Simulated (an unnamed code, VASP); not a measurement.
ScSi2: VASP beside the unnamed code

```
Sc Si
1.0
     3.66000    0.00000    0.00000
    -1.83000    3.16965    0.00000
     0.00000    0.00000    3.87000
Sc Si
1 2
Direct
  0.00000 0.00000 0.00000
  0.32650 0.66667 0.50000
  0.66667 0.33333 0.50000
```

Alike in both runs: task single point; functional PBE; dispersion D3(BJ); k mesh 10 × 10 × 8; no spin polarisation.

```csv
,VASP,unnamed code
version,VASP 6.6.1,unnamed code
potentials or method,"VASP PAW PBE potentials, release 64 (Sc_sv, Si)","plane waves, PAW"
plane-wave cutoff (eV),520,420
occupations,"methfessel-paxton of order 1, width 0.1 eV",cold
valence electrons in the cell,19,19
```

The unnamed code gave:

* rms of the force components (eV/Å): 0.299

Task: What did VASP give for the same quantities?

Result: rms of the force components (eV/Å): 0.301.

Atom by atom the forces differ by 0.002 eV/Å (rms over components).
